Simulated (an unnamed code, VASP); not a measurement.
# WSe2 in VASP and in the unnamed code

The input INCAR:

```
SYSTEM = WSe2
PREC = Accurate
ENCUT = 520
EDIFF = 1E-6
ISMEAR = 0
SIGMA = 0.05
LREAL = .False.
LASPH = .True.
NELM = 100
ALGO = Normal
ISIF = 2
LWAVE = .False.
LCHARG = .True.
GGA = PS
LELF = .True.
LVHAR = .True.
NBANDS = 49
```

File KPOINTS:

```
Automatic mesh
0
Gamma
  12 12 1
  0 0 0
```

The input POSCAR:

```
WSe2
1.0
    3.2709028869      0.0000000000      0.0000000000
   -1.6354514434      2.8326849934      0.0000000000
    0.0000000000      0.0000000000     29.1847510368
W Se
3 6
Direct
    0.6666666667      0.3333333333      0.0000000000
    0.3333333333      0.6666666667      0.7734441526
    0.3333333333      0.6666666667      0.2265558474
    0.3333333333      0.6666666667      0.0532572313
    0.6666666667      0.3333333333      0.8326322090
    0.6666666667      0.3333333333      0.2855980124
    0.3333333333      0.6666666667      0.9467427687
    0.6666666667      0.3333333333      0.7144019876
    0.6666666667      0.3333333333      0.1673677910
```

Input for the unnamed code:

```yaml
crystal:
  lattice:
    - [3.2709028869, 0.0, 0.0]
    - [-1.6354514434, 2.8326849934, 0.0]
    - [0.0, 0.0, 29.1847510368]
  atoms:
    - { symbol: W, position: [0.6666666667, 0.3333333333, 0.0] }
    - { symbol: W, position: [0.3333333333, 0.6666666667, 0.7734441526] }
    - { symbol: W, position: [0.3333333333, 0.6666666667, 0.2265558474] }
    - { symbol: Se, position: [0.3333333333, 0.6666666667, 0.0532572313] }
    - { symbol: Se, position: [0.6666666667, 0.3333333333, 0.832632209] }
    - { symbol: Se, position: [0.6666666667, 0.3333333333, 0.2855980124] }
    - { symbol: Se, position: [0.3333333333, 0.6666666667, 0.9467427687] }
    - { symbol: Se, position: [0.6666666667, 0.3333333333, 0.7144019876] }
    - { symbol: Se, position: [0.6666666667, 0.3333333333, 0.167367791] }
basis:
  ecutwfc: 420
kpoints:
  mp_grid: { grid: [12, 12, 1] }
hamiltonian:
  xc: pbesol
scf:
  occupations: { method: gaussian, width: 0.05 }
output:
  forces: true
  stress: true
  eigenvalues: true
```

Change from the starting cell: mode 22 (247.1 1/cm) frozen in, largest displacement +0.120 Å.

Alike in both runs: task single point; functional PBEsol; k mesh 12 × 12 × 1; occupations gaussian, width 0.05 eV; no spin polarisation.

|  | VASP | unnamed code |
| --- | --- | --- |
| version | VASP 6.6.1 | unnamed code |
| potentials or method | VASP PAW PBE potentials, release 64 (W_sv, Se) | scalar-relativistic, plane waves, PAW |
| plane-wave cutoff (eV) | 520 | 420 |
| valence electrons in the cell | 78 | 138 |

The unnamed code gave:

* gap on the k mesh at the Fermi level (eV): 0.87
* least direct gap on the mesh (eV): 1.02
* rms of the force components (eV/Å): 0.755

Q: What did VASP give for the same quantities?

A: gap on the k mesh at the Fermi level (eV): 0.86; least direct gap on the mesh (eV): 1.01; rms of the force components (eV/Å): 0.768.

VASP's potentials were made for PBE, not for PBEsol. Atom by atom the forces differ by 0.031 eV/Å (rms over components). VASP's potentials hold 78 valence electrons a cell and the unnamed code's 138, so a difference there can come from the potentials and not from the codes.

Neither program's run includes spin-orbit coupling.

Time and hardware:

- unnamed code: 24 s of wall time on 2 threads of an Arm Neoverse V1, started by `dft run input.yaml --threads 2 --pin off --max-ram 5120MiB --backend cpu --events-out ev --progress --plain --runs-dir out`.

Each time is that of a single run on a host shared with other jobs, which can slow it. A run may also have computed things that aren't shown. The unnamed code was a development build. These times show the scale of the cost.
